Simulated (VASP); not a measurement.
A run of VASP 6.6.1 is set up as follows.

File INCAR:

```
PREC = Accurate
ENCUT = 450
EDIFF = 1E-7
ISMEAR = 0
SIGMA = 0.02
LREAL = F
LASPH = T
NELM = 120
ALGO = Normal
ISIF = 2
LWAVE = F
LCHARG = F
GGA = PS
IBRION = 2
NSW = 60
EDIFFG = -0.002
GGA_COMPAT = F
NELMIN = 4
```

File KPOINTS:

```
Automatic mesh
0
Gamma
  8 8 8
```

File POSCAR:

```
GaP
1.0
   -0.0144187370      2.7066615093      2.7310594920
    2.7066615093     -0.0144187370      2.7310594920
    2.6922427723      2.6922427723      0.0000000000
Ga P
1 1
Direct
   -0.0007734219     -0.0007734219      0.0007734219
    0.2507734219      0.2507734219      0.2492265781
```

Potentials or basis: VASP PAW PBE potentials, release 64 (Ga_d, P).

Run with:

```sh
$ cat potpaw_PBE.64/Ga_d/POTCAR potpaw_PBE.64/P/POTCAR > POTCAR
$ mpirun -np 1 vasp_std > vasp.out
```

Question: Estimate the band gap on the k mesh.

Answer: 1.41 eV, indirect (least direct gap 1.78 eV).

Question: Predict the energy gained by relaxing.

Answer: 0.0 meV/atom.

Stress tensor (GPa, compression positive):
```
 0.51  0.73  0.00
 0.73  0.51  0.00
 0.00  0.00 -0.18
```

Caveat: the cell differs from its parent crystal (strained cell); the PAW data sets were made with another functional, which shifts forces and pressure a little. A k mesh can miss the band edges.

The PBEsol relaxation behind this (2 atoms in its input) took 1.8 min on one MPI rank of Intel Xeon 8259CL. The host was shared with other jobs.
